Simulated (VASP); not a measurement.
# TiAl (P-6m2) in VASP: further runs, part 2 of 2

VASP 6.6.1.

## (5) Single point, LDA, collinear spin (15.09 Å³/atom)

This run uses another cell than the first one, of 15.09 Å³/atom.

The input, INCAR:

```
SYSTEM = TiAl
  PREC = Accurate
  ENCUT = 520
  EDIFF = 1E-7
  ISMEAR = 0
  SIGMA = 0.15
  LREAL = .False.
  LASPH = .True.
  NELM = 150
  ALGO = Normal
  ISIF = 2
  LWAVE = .False.
  LCHARG = .False.
  ISPIN = 2
  MAGMOM = 0.375 0
  LORBIT = 11
  NUPDOWN = 0.375
  LMAXMIX = 4
  NBANDS = 18
```

The input, KPOINTS:

```
regular mesh
0
Gamma
  21 21 12
  0 0 0
```

The input, POSCAR:

```
TiAl
1.0
    2.7740235071      0.0000000000      0.0000000000
   -1.3870117535      2.4023748278      0.0000000000
    0.0000000000      0.0000000000      4.5280453252
Ti Al
1 1
Direct
    0.0000000000      0.0000000000      0.0000000000
    0.3333333333      0.6666666667      0.5000000000
```

Potentials or basis: VASP PAW LDA potentials, release 64 (Ti_sv, Al).

The run is started by

```console
$ cat potpaw_LDA.64/Ti_sv/POTCAR potpaw_LDA.64/Al/POTCAR > POTCAR
$ mpirun -np 1 vasp_std > vasp.out
```

OUTCAR:

```text
SYSTEM = TiAl
   PREC = Accurate
   ENCUT = 520
   EDIFF = 1E-7
   ISMEAR = 0
   LREAL = .False.
   LASPH = .True.
   NELM = 150
   ISIF = 2
   ISPIN = 2
   LORBIT = 11
   NUPDOWN = 0.375

 ion  position               nearest neighbor table
   1  0.000  0.000  0.000-   2 2.77   2 2.77   2 2.77   2 2.77   2 2.77   2 2.77
   2  0.333  0.667  0.500-   1 2.77   1 2.77   1 2.77   1 2.77   1 2.77   1 2.77

  LATTYP: Found a hexagonal cell.
 ALAT       =     2.7740235071
 C/A-ratio  =     1.6323024349

  Lattice vectors:

 A1 = (   2.7740235071,   0.0000000000,   0.0000000000)
 A2 = (  -1.3870117535,   2.4023748278,   0.0000000000)
 A3 = (   0.0000000000,   0.0000000000,   4.5280453252)

Analysis of symmetry for initial positions (statically):
=====================================================================
 Subroutine PRICEL returns:
 Original cell was already a primitive cell.

 Routine SETGRP: Setting up the symmetry group for a
 hexagonal supercell.

 Subroutine GETGRP returns: Found 12 space group operations
 (whereof 12 operations were pure point group operations)
[... 695 lines left out ...]

 k-point     1 :       0.0000    0.0000    0.0000
  band No.  band energies     occupation
      1     -46.8360      1.00000
      2     -23.5713      1.00000
      3     -23.0041      1.00000
      4     -23.0041      1.00000
      5      -0.6316      1.00000
      6       6.4054      1.00000
[... 493 lines left out ...]
     17      24.8138      0.00000
     18      26.2238      0.00000

 [... further k-points ...]
[... 5 lines left out ...]
  --------------------------------------------------------------------------------------
  -------------------------------------------------------------------------------------
  Total        1.0162103      1.0162103      1.0343749      0.0000000      0.0000000      0.0000000
  in kB       53.9551019     53.9551019     54.9195371      0.0000000      0.0000000      0.0000000
  external PRESSURE =      54.2765803 kB  Pullay stress =       0.0000000 kB

 VOLUME and BASIS-vectors are now :
 -----------------------------------------------------------------------------
  energy-cutoff  :      520.00
  volume of cell :       30.18
      direct lattice vectors                 reciprocal lattice vectors
     2.774023507  0.000000000  0.000000000     0.360487212  0.208127389  0.000000000
    -1.387011753  2.402374828  0.000000000     0.000000000  0.416254778  0.000000000
     0.000000000  0.000000000  4.528045325     0.000000000  0.000000000  0.220845846

 POSITION                                       TOTAL-FORCE (eV/Angst)
 -----------------------------------------------------------------------------------
      0.00000      0.00000      0.00000        -0.000000      0.000000      0.000000
     -0.00000      1.60158      2.26402         0.000000      0.000000      0.000000
 -----------------------------------------------------------------------------------
    total drift:                                0.000000     -0.000000      0.000000

  FREE ENERGIE OF THE ION-ELECTRON SYSTEM (eV)
  ---------------------------------------------------
  free  energy   TOTEN  =       -13.2299476847 eV

  energy  without entropy=      -13.2058887135  energy(sigma->0) =      -13.21791820

 total charge

# of ion       s       p       d       tot
------------------------------------------
    1        2.239   6.152   2.018  10.409
    2        0.443   0.418   0.000   0.861
--------------------------------------------------
tot          2.682   6.571   2.018  11.270

 magnetization (x)

# of ion       s       p       d       tot
------------------------------------------
    1        0.004   0.026   0.186   0.216
    2        0.002   0.011   0.000   0.013
--------------------------------------------------
tot          0.006   0.037   0.186   0.229
```

OSZICAR:

```text
N       E                     dE             d eps       ncg     rms          rms(c)
DAV:   1     0.107203710312E+03    0.10720E+03   -0.66408E+03 24240   0.852E+02
DAV:   2    -0.852147098688E+01   -0.11573E+03   -0.10976E+03 24744   0.252E+02
DAV:   3    -0.144076824624E+02   -0.58862E+01   -0.57698E+01 32154   0.555E+01
DAV:   4    -0.145630384113E+02   -0.15536E+00   -0.15484E+00 28918   0.810E+00
DAV:   5    -0.145674811415E+02   -0.44427E-02   -0.44419E-02 29116   0.132E+00    0.989E+00
DAV:   6    -0.134718324360E+02    0.10956E+01   -0.28178E+00 27892   0.221E+01    0.366E+00
DAV:   7    -0.132529833406E+02    0.21885E+00   -0.36479E-01 28140   0.712E+00    0.229E+00
DAV:   8    -0.132319921420E+02    0.20991E-01   -0.99705E-02 28924   0.308E+00    0.765E-01
DAV:   9    -0.132301694174E+02    0.18227E-02   -0.21553E-02 27826   0.197E+00    0.397E-01
DAV:  10    -0.132299976008E+02    0.17182E-03   -0.13722E-03 28354   0.363E-01    0.137E-01
DAV:  11    -0.132299595210E+02    0.38080E-04   -0.82114E-04 32432   0.289E-01    0.677E-02
DAV:  12    -0.132299658050E+02   -0.62840E-05   -0.76452E-05 28048   0.645E-02    0.356E-02
DAV:  13    -0.132299479950E+02    0.17810E-04   -0.18554E-05 28064   0.511E-02    0.472E-03
DAV:  14    -0.132299477585E+02    0.23649E-06   -0.14982E-06 26658   0.849E-03    0.367E-03
DAV:  15    -0.132299476847E+02    0.73833E-07   -0.18292E-07 27726   0.478E-03
   1 F= -.13229948E+02 E0= -.13217918E+02  d E =-.240590E-01  mag=     0.3750
```

stdout:

```text
POSCAR found type information on POSCAR TiAl
 POSCAR found :  2 types and       2 ions
 scaLAPACK will be used
 LDA part: xc-table for (Slater(with rela. corr.)+CA(PZ))
 , standard interpolation
 POSCAR, INCAR and KPOINTS ok, starting setup
 FFT: planning ... GRIDC
 FFT: planning ... GRID_SOFT
 FFT: planning ... GRID
 WAVECAR not read
 entering main loop
```

Wall time 4.2 min (1 thread of Intel Xeon Platinum 8488C (Sapphire Rapids), shared host); peak memory 0.36 GiB.

What came out:

| Item | Value |
| --- | --- |
| Free energy | -13.2299 eV |
| Pressure | 5.4 GPa |
| Net moment | 0.38 μB per cell |
| Site moments | Ti +0.22; Al +0.01 μB |
| Valence electrons inside the program's atomic spheres | Ti 10.41; Al 0.86 |

Caveat: the cell stands under pressure; the total moment is fixed, so each spin has its own Fermi level and the state may be an excited one.

## (6) The runs side by side

```csv
fixed moment (μB),cell,pressure (GPa),moment (μB)
0.5,"a = 2.849, b = 2.849, c = 4.650 Å, angles 90.0, 90.0, 120.0°, 2 atoms",-4.0,0.50
0.125,"a = 2.849, b = 2.849, c = 4.650 Å, angles 90.0, 90.0, 120.0°, 2 atoms",-4.2,0.12
0.5,"a = 2.774, b = 2.774, c = 4.528 Å, angles 90.0, 90.0, 120.0°, 2 atoms",5.5,0.50
0.375,"a = 2.774, b = 2.774, c = 4.528 Å, angles 90.0, 90.0, 120.0°, 2 atoms",5.4,0.38
```

Alike in all rows: task single point; level LDA; potentials or basis VASP PAW LDA potentials, release 64 (Ti_sv, Al); spin collinear; k mesh 21 × 21 × 12; cutoff (eV) 520; smearing gaussian 0.15 eV.

Caveats: the total moment is fixed, so each spin has its own Fermi level and the state may be an excited one; the cell stands under tension (at least some runs); the cell stands under pressure (at least some runs).

Absolute energies hang on the potentials; compare differences alone.
